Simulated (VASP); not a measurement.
# Ni (R-3m) in VASP: notebook

Ni is run at these levels: PBEsol; tasks: relaxation of cell and atoms, single point.

Program: VASP 6.6.1. These are calculated values, not measurements. Logs are shortened: lines on timing, memory, paths and dates and some standing lists are left out, and cuts for length are marked.

## 1. The cell of the first run

Symmetry: R-3m, No. 166, trigonal system. Conventional cell: a = 2.632 Å, b = 2.632 Å, c = 5.098 Å, α = 90.00°, β = 90.00°, γ = 120.00°. Ni (site symmetry -3m) has 12 Ni at 2.28 to 2.63 Å within 3.0 Å.

## 2. Relaxation of cell and atoms, PBEsol

File INCAR:

```
SYSTEM = Ni
PREC = Accurate
ENCUT = 600
EDIFF = 1E-7
ISMEAR = 0
SIGMA = 0.1
LREAL = .FALSE.
LASPH = .TRUE.
NELM = 120
ALGO = Normal
ISIF = 3
LWAVE = .FALSE.
LCHARG = .FALSE.
GGA = PS
IBRION = 2
NSW = 90
EDIFFG = -0.04
GGA_COMPAT = .FALSE.
NELMIN = 4
```

File KPOINTS:

```
regular mesh
0
G
  9 9 9
  0 0 0
```

File POSCAR:

```
Ni
1.0
    1.3160372222      0.7598144445      1.6994372143
   -1.3160372222      0.7598144445      1.6994372143
    0.0000000000     -1.5196288890      1.6994372143
Ni
1
Direct
    0.0000000000      0.0000000000      0.0000000000
```

Potentials or basis: VASP PAW PBE potentials, release 64 (Ni).

Launch:

```console
cat potpaw_PBE.64/Ni/POTCAR > POTCAR
mpirun -np 1 vasp_std > vasp.out
```

OUTCAR:

```text
SYSTEM = Ni
   PREC = Accurate
   ENCUT = 600
   EDIFF = 1E-7
   ISMEAR = 0
   LREAL = .FALSE.
   LASPH = .TRUE.
   NELM = 120
   ISIF = 3
   GGA = PS
   IBRION = 2
   NSW = 90
   EDIFFG = -0.04
   NELMIN = 4

 ion  position               nearest neighbor table
   1  0.000  0.000  0.000-

  LATTYP: Found a trigonal (rhomboedric) cell.
 ALAT       =     2.2797716565
 COS(alpha) =     0.3335253405

  Lattice vectors:

 A1 = (   1.3160372222,   0.7598144445,   1.6994372143)
 A2 = (  -1.3160372222,   0.7598144445,   1.6994372143)
 A3 = (   0.0000000000,  -1.5196288890,   1.6994372143)

Analysis of symmetry for initial positions (statically):
=====================================================================
 Subroutine PRICEL returns:
 Original cell was already a primitive cell.

 Routine SETGRP: Setting up the symmetry group for a
 trigonal (rhombohedral) supercell.

 Subroutine GETGRP returns: Found 12 space group operations
 (whereof 12 operations were pure point group operations)
 out of a pool of 12 trial point group operations.

The static configuration has the point symmetry D_3d.

Analysis of symmetry for dynamics (positions and initial velocities):
=====================================================================
 Subroutine PRICEL returns:
 Original cell was already a primitive cell.

 Routine SETGRP: Setting up the symmetry group for a
 trigonal (rhombohedral) supercell.

 Subroutine GETGRP returns: Found 12 space group operations
 (whereof 12 operations were pure point group operations)
 out of a pool of 12 trial point group operations.

The dynamic configuration has the point symmetry D_3d.

 Subroutine INISYM returns: Found 12 space group operations
 (whereof 12 operations are pure point group operations),
 and found     1 'primitive' translations

----------------------------------------------------------------------------------------

                                     Primitive cell

  volume of cell :      10.1961

  direct lattice vectors                    reciprocal lattice vectors
     1.316037222  0.759814445  1.699437214     0.379928464  0.219351801  0.196143365
    -1.316037222  0.759814445  1.699437214    -0.379928464  0.219351801  0.196143365
     0.000000000 -1.519628889  1.699437214     0.000000000 -0.438703602  0.196143365

  length of vectors
     2.279771656  2.279771656  2.279771656     0.480554960  0.480554960  0.480554960

  position of ions in fractional coordinates (direct lattice)
     0.000000000  0.000000000  0.000000000

  ion indices of the primitive-cell ions
   primitive index   ion index
                 1           1

----------------------------------------------------------------------------------------

 KPOINTS: regular mesh

Automatic generation of k-mesh.
 Grid dimensions read from file:
 generate k-points for:    9    9    9

 Generating k-lattice:

  Cartesian coordinates                     Fractional coordinates (reciprocal lattice)
     0.042214274  0.024372422  0.021793707     0.111111111  0.000000000  0.000000000
    -0.042214274  0.024372422  0.021793707     0.000000000  0.111111111  0.000000000
     0.000000000 -0.048744845  0.021793707     0.000000000  0.000000000  0.111111111

  Length of vectors
     0.053394996  0.053394996  0.053394996

  Shift w.r.t. Gamma in fractional coordinates (k-lattice)
     0.000000000  0.000000000  0.000000000

 Subroutine IBZKPT returns following result:
 ===========================================

 Found     85 irreducible k-points:

 Following reciprocal coordinates:
            Coordinates               Weight
  0.000000  0.000000  0.000000      1.000000
  0.111111  0.000000  0.000000      6.000000
  0.222222  0.000000  0.000000      6.000000
  0.333333 -0.000000  0.000000      6.000000
  0.444444  0.000000  0.000000      6.000000
  0.111111  0.111111  0.000000      6.000000
[... 16 lines left out ...]
 -0.333333  0.333333  0.000000      6.000000
  0.444444  0.444444  0.000000      6.000000
 [... further k-points ...]
   k-points           NKPTS =     85   k-points in BZ     NKDIM =     85   number of bands    NBANDS=      9
   number of dos      NEDOS =    301   number of ions     NIONS =      1
   total plane-waves  NPLWV =   5832
   dimension x,y,z NGX =    18 NGY =   18 NGZ =   18
   dimension x,y,z NGXF=    36 NGYF=   36 NGZF=   36
   ions per type =               1
   NGX,Y,Z   is equivalent  to a cutoff of  13.13, 13.13, 13.13 a.u.
   NGXF,Y,Z  is equivalent  to a cutoff of  26.25, 26.25, 26.25 a.u.
 SYSTEM =  Ni
   PREC   = accura    normal or accurate (medium, high low for compatibility)
   ISTART =      0    job   : 0-new  1-cont  2-samecut
   ICHARG =      2    charge: 1-file 2-atom 10-const
   ISPIN  =      1    spin polarized calculation?
   LNONCOLLINEAR =      F non collinear calculations
   LSORBIT =      F    spin-orbit coupling
   LASPH  =      T    aspherical Exc in radial PAW
   ENCUT  =  600.0 eV  44.10 Ry    6.64 a.u.   4.55  4.55  4.55*2*pi/ulx,y,z
   NELM   =    120;   NELMIN=  4; NELMDL= -5     # of ELM steps
   EDIFF  = 0.1E-06   stopping-criterion for ELM
   LREAL  =      F    real-space projection
   EDIFFG = -.4E-01   stopping-criterion for IOM
   NSW    =     90    number of steps for IOM
   IBRION =      2    ionic relax: 0-MD 1-quasi-New 2-CG
   NFREE  =      1    steps in history (QN), initial steepest desc. (CG)
   ISIF   =      3    stress and relaxation
   ISYM   =      2    0-nonsym 1-usesym 2-fastsym
   POTIM  = 0.5000    time-step for ionic-motion
   TEBEG  =    0.0;   TEEND  =   0.0 temperature during run
   PSTRESS=    0.0 pullay stress
   NELECT =      10.0000    total number of electrons
   NUPDOWN=      -1.0000    fix difference up-down
   EMIN   =  10.00;   EMAX   =-10.00  energy-range for DOS
   EFERMI =   0.00;   METHOD = LEGACY
   ISMEAR =     0;   SIGMA  =   0.10  broadening in eV -4-tet -1-fermi 0-gaus
   EFERMI_NEDOS =   21; number of points for ismear=-14 and -15
   IALGO  =     38    algorithm
   IMIX   =      4    mixing-type and parameters
     AMIX     =   0.40;   BMIX     =  1.00
     AMIX_MAG =   1.60;   BMIX_MAG =  1.00
  volume/ion in A,a.u.               =      10.20        68.81
  Fermi-wavevector in a.u.,A,eV,Ry     =   1.626538  3.073711 35.995912  2.645625
  Thomas-Fermi vector in A             =   2.719481
   LORBIT       =      0    0 simple, 1 ext, 2 COOP (PROOUT), +10 PAW based schemes
   GGA     = PS    functional components
   LHFCALC =     F    Hartree Fock is set to
   AEXX    =    0.0000 exact exchange contribution
   IVDW    =     0    specifies the selected vdW correction
   LEPSILON=     F    determine dielectric tensor
   LRPA    =     F    only Hartree local field effects (RPA)
 conjugate gradient relaxation of ions
 non-spin polarized calculation
 Gauss-broadening in eV      SIGMA  =   0.10
  energy-cutoff  :      600.00
  volume of cell :       10.20
 maximum number of plane-waves:       355
 NGX is ok and might be reduce to    18
   NGX =  9   NGY =  9   NGZ =  9

--------------------------------------- Ionic step        1  -------------------------------------------

 number of electron      10.0000000 magnetization

 number of electron       9.9999989 magnetization

 Free energy of the ion-electron system (eV)
  ---------------------------------------------------
  ext. energy  EPLUGINS =         0.00000000
  ---------------------------------------------------
  free energy    TOTEN  =        -5.83536135 eV

  energy without entropy =       -5.82881321  energy(sigma->0) =       -5.83208728

------------------------ aborting loop because EDIFF is reached ----------------------------------------

  FORCE on cell =-STRESS in cart. coord.  units (eV):
  Direction    XX          YY          ZZ          XY          YZ          ZX
  --------------------------------------------------------------------------------------
  -------------------------------------------------------------------------------------
  Total       -0.2100125     -0.2100125      2.9476095      0.0000000      0.0000000      0.0000000
  in kB      -33.0007302    -33.0007302    463.1785524      0.0000000      0.0000000      0.0000000
  external PRESSURE =     132.3923640 kB  Pullay stress =       0.0000000 kB

 VOLUME and BASIS-vectors are now :
 -----------------------------------------------------------------------------
  energy-cutoff  :      600.00
  volume of cell :       10.20
      direct lattice vectors                 reciprocal lattice vectors
     1.316037222  0.759814445  1.699437214     0.379928464  0.219351801  0.196143365
    -1.316037222  0.759814445  1.699437214    -0.379928464  0.219351801  0.196143365
     0.000000000 -1.519628889  1.699437214     0.000000000 -0.438703602  0.196143365
[... 211 lines left out ...]
 POSITION                                       TOTAL-FORCE (eV/Angst)
 -----------------------------------------------------------------------------------
      0.00000     -0.00000      0.00000        -0.000000     -0.000000      0.000000
 -----------------------------------------------------------------------------------
    total drift:                               -0.000000     -0.000000     -0.000000

  FREE ENERGIE OF THE ION-ELECTRON SYSTEM (eV)
  ---------------------------------------------------
  free  energy   TOTEN  =        -6.1050698155 eV

  energy  without entropy=       -6.0872826511  energy(sigma->0) =       -6.09617623

--------------------------------------- Ionic step        8  -------------------------------------------

 number of electron       9.9999992 magnetization

 Free energy of the ion-electron system (eV)
  ---------------------------------------------------
  ext. energy  EPLUGINS =         0.00000000
  ---------------------------------------------------
  free energy    TOTEN  =        -6.10535170 eV

  energy without entropy =       -6.08741601  energy(sigma->0) =       -6.09638385

 E-fermi :   9.7399     XC(G=0): -13.7509

 val. band max:        9.7372206485   @ k =   0.4444   0.4444   0.3333
 cond. band min:       9.7587823386   @ k =  -0.3333  -0.3333   0.2222
 fundamental gap:      0.0215616901
 Fermi energy:         9.7398912464

 k-point     1 :       0.0000    0.0000    0.0000
  band No.  band energies     occupation
      1       0.5117      2.00000
      2       7.7375      2.00000
      3       7.7375      2.00000
      4       7.7551      2.00000
      5       8.9549      2.00000
      6       8.9549      2.00000
      7      34.0361      0.00000
      8      38.3014      0.00000
      9      38.4318      0.00000

 k-point     2 :       0.1111    0.0000    0.0000
  band No.  band energies     occupation
      1       1.0089      2.00000
      2       7.6041      2.00000
      3       7.8435      2.00000
      4       7.8612      2.00000
      5       8.9141      2.00000
      6       8.9143      2.00000
      7      31.9924      0.00000
      8      35.3764      0.00000
      9      37.4868      0.00000
[... 253 lines left out ...]
 k-point    24 :       0.4444    0.4444    0.0000
  band No.  band energies     occupation
      1       5.1493      2.00000
      2       5.8133      2.00000
      3       9.7152      1.27309
      4       9.8429      0.14528
      5       9.8442      0.14028
      6      11.5964      0.00000
      7      20.8202      0.00000
      8      25.4449      0.00000
      9      25.5322      0.00000

 [... further k-points ...]

------------------------ aborting loop because EDIFF is reached ----------------------------------------

  FORCE on cell =-STRESS in cart. coord.  units (eV):
  Direction    XX          YY          ZZ          XY          YZ          ZX
  --------------------------------------------------------------------------------------
  -------------------------------------------------------------------------------------
  Total       -0.0388030     -0.0388030      0.0010660      0.0000000      0.0000000      0.0000000
  in kB       -6.0224113     -6.0224113      0.1654560      0.0000000      0.0000000      0.0000000
  external PRESSURE =      -3.9597888 kB  Pullay stress =       0.0000000 kB

 VOLUME and BASIS-vectors are now :
 -----------------------------------------------------------------------------
  energy-cutoff  :      600.00
  volume of cell :       10.32
      direct lattice vectors                 reciprocal lattice vectors
     1.223054480  0.706130833  1.992154632     0.408812533  0.236028026  0.167323022
    -1.223054480  0.706130833  1.992154632    -0.408812533  0.236028026  0.167323022
    -0.000000000 -1.412261667  1.992154632     0.000000000 -0.472056052  0.167323022

 POSITION                                       TOTAL-FORCE (eV/Angst)
 -----------------------------------------------------------------------------------
      0.00000     -0.00000      0.00000        -0.000000      0.000000      0.000000
 -----------------------------------------------------------------------------------
    total drift:                                0.000000      0.000000      0.000000

  FREE ENERGIE OF THE ION-ELECTRON SYSTEM (eV)
  ---------------------------------------------------
  free  energy   TOTEN  =        -6.1053516984 eV

  energy  without entropy=       -6.0874160096  energy(sigma->0) =       -6.09638385

 reached required accuracy - stopping structural energy minimisation
```

Run time: 32 s. Hardware: 1 thread of Intel Xeon Platinum 8375C at 2.90GHz (Ice Lake), shared host; peak memory 0.13 GiB.

What came out:

| Item | Value |
| --- | --- |
| Free energy | -6.1054 eV |
| Relaxed volume | 10.32 Å³/atom |
| Relaxed cell | a = 2.442 Å, b = 2.442 Å, c = 2.442 Å, α = 60.11°, β = 60.11°, γ = 60.11° |
| Space group after relaxing (to 0.1 Å) | Fm-3m (No. 225) |
| Energy gained by relaxing | 270.0 meV/atom |
| Ionic steps | 8 |
| Pressure after relaxing | -0.4 GPa |
| Band gap on the k mesh | zero (bands 5 and 6 overlap by 0.97 eV) |

The path:
```csv
step,energy change (eV),largest force (eV/Å),pressure (GPa),volume (Å³)
1,0.0000,0.0000,13.24,10.20
2,-0.1660,0.0000,-17.06,11.41
3,-0.1676,0.0000,-14.59,11.26
4,-0.2666,0.0000,1.73,10.23
5,-0.2696,0.0000,-1.37,10.37
6,-0.2695,0.0000,-1.79,10.39
7,-0.2697,0.0000,0.67,10.28
8,-0.2700,0.0000,-0.40,10.32
```

Final structure:
```yaml
crystal:
  lattice:
    - [1.22305, 0.70613, 1.99215]
    - [-1.22305, 0.70613, 1.99215]
    - [0.00000, -1.41226, 1.99215]
  atoms:
    - { symbol: Ni, position: [0.00000, 0.00000, 0.00000] }
```

Caveat: the PAW data sets were made with another functional, which shifts forces and pressure a little; the run has no spin polarisation. Spin polarisation is off, so any magnetic state and its effect on volume and gap are missing.

## 3. Single point, PBEsol, collinear spin, ferromagnetic start

File INCAR:

```
SYSTEM = Ni
PREC = Accurate
ENCUT = 600
EDIFF = 1E-6
ISMEAR = 0
SIGMA = 0.1
LREAL = .False.
LASPH = .True.
NELM = 200
ALGO = Normal
ISIF = 2
LWAVE = .False.
LCHARG = .True.
ISPIN = 2
MAGMOM = 2
LORBIT = 11
LMAXMIX = 4
GGA = PS
LELF = .True.
LVHAR = .True.
NBANDS = 15
GGA_COMPAT = .False.
```

File KPOINTS:

```
Automatic mesh
0
Gamma
  9 9 9
  0 0 0
```

POSCAR is that of step 2.

Potentials or basis: VASP PAW PBE potentials, release 64 (Ni).

Launch:

```console
cat potpaw_PBE.64/Ni/POTCAR > POTCAR
mpirun -np 1 vasp_std > vasp.out
```

OUTCAR:

```text
SYSTEM = Ni
   PREC = Accurate
   ENCUT = 600
   EDIFF = 1E-6
   ISMEAR = 0
   LREAL = .False.
   LASPH = .True.
   NELM = 200
   ISIF = 2
   ISPIN = 2
   LORBIT = 11
   GGA = PS

 ion  position               nearest neighbor table
   1  0.000  0.000  0.000-

  LATTYP: Found a trigonal (rhomboedric) cell.
 ALAT       =     2.2797716565
 COS(alpha) =     0.3335253405

  Lattice vectors:

 A1 = (   1.3160372222,   0.7598144445,   1.6994372143)
 A2 = (  -1.3160372222,   0.7598144445,   1.6994372143)
 A3 = (   0.0000000000,  -1.5196288890,   1.6994372143)

Analysis of symmetry for initial positions (statically):
=====================================================================
 Subroutine PRICEL returns:
 Original cell was already a primitive cell.

 Routine SETGRP: Setting up the symmetry group for a
 trigonal (rhombohedral) supercell.

 Subroutine GETGRP returns: Found 12 space group operations
 (whereof 12 operations were pure point group operations)
 out of a pool of 12 trial point group operations.

The static configuration has the point symmetry D_3d.

Analysis of symmetry for dynamics (positions and initial velocities):
[... 636 lines left out ...]
     14      51.0258      0.00000
[... 403 lines left out ...]
      4       9.8459      0.75070
      5      10.4098      0.00000
      6      12.1048      0.00000
      7      21.5562      0.00000
      8      22.0989      0.00000
      9      29.0591      0.00000
     10      30.7034      0.00000
     11      37.7319      0.00000
     12      52.3179      0.00000
     13      55.0104      0.00000
     14      56.6284      0.00000
     15      59.2233      0.00000

 [... further k-points ...]

------------------------ aborting loop because EDIFF is reached ----------------------------------------

  FORCE on cell =-STRESS in cart. coord.  units (eV):
  Direction    XX          YY          ZZ          XY          YZ          ZX
  --------------------------------------------------------------------------------------
  -------------------------------------------------------------------------------------
  Total       -0.2091650     -0.2091650      2.9482994     -0.0000000     -0.0000000      0.0000000
  in kB      -32.8675688    -32.8675688    463.2869537     -0.0000000     -0.0000000      0.0000000
  external PRESSURE =     132.5172720 kB  Pullay stress =       0.0000000 kB

 VOLUME and BASIS-vectors are now :
 -----------------------------------------------------------------------------
  energy-cutoff  :      600.00
  volume of cell :       10.20
      direct lattice vectors                 reciprocal lattice vectors
     1.316037222  0.759814445  1.699437214     0.379928464  0.219351801  0.196143365
    -1.316037222  0.759814445  1.699437214    -0.379928464  0.219351801  0.196143365
     0.000000000 -1.519628889  1.699437214     0.000000000 -0.438703602  0.196143365

 POSITION                                       TOTAL-FORCE (eV/Angst)
 -----------------------------------------------------------------------------------
      0.00000      0.00000      0.00000         0.000000      0.000000      0.000000
 -----------------------------------------------------------------------------------
    total drift:                               -0.000000      0.000000     -0.000000

  FREE ENERGIE OF THE ION-ELECTRON SYSTEM (eV)
  ---------------------------------------------------
  free  energy   TOTEN  =        -5.8353612981 eV

  energy  without entropy=       -5.8288126826  energy(sigma->0) =       -5.83208699

 total charge

# of ion       s       p       d       tot
------------------------------------------
    1        0.545   0.564   8.393   9.502

 magnetization (x)

# of ion       s       p       d       tot
------------------------------------------
    1        0.000   0.000  -0.000  -0.000
```

stdout:

```text
POSCAR found type information on POSCAR Ni
 POSCAR found :  1 types and       1 ions
 scaLAPACK will be used
 -----------------------------------------------------------------------------
|                                                                             |
|                                                                             |
|     You enforced a specific xc type in the INCAR file but a different       |
|     I HOPE YOU KNOW WHAT YOU ARE DOING!                                     |
|                                                                             |
 -----------------------------------------------------------------------------

 LDA part: xc-table for (Slater+PW92), standard interpolation
 POSCAR, INCAR and KPOINTS ok, starting setup
 FFT: planning ... GRIDC
 FFT: planning ... GRID_SOFT
 FFT: planning ... GRID
 WAVECAR not read
 entering main loop
```

Wall time 35 s (1 thread of Intel Xeon Platinum 8375C at 2.90GHz (Ice Lake), shared host); peak memory 0.14 GiB.

Results:

```yaml
Free_energy: -5.8354 eV
Pressure: 13.3 GPa
Band_gap_on_the_k_mesh: zero (filled and empty bands overlap)
Net_moment: 0.00 μB per cell
Valence_electrons_inside_the_program's_atomic_spheres: Ni 9.50
```

Stress tensor (GPa, compression positive):
```
-3.29  0.00  0.00
 0.00 -3.29  0.00
 0.00  0.00 46.33
```

Caveat: the stress differs along the axes, from -3 to 46 GPa; the moments typed at the start vanished in this run; the PAW data sets were made with another functional, which shifts forces and pressure a little.

The gap in the log of VASP goes by the Fermi energy; the results here count the filled bands.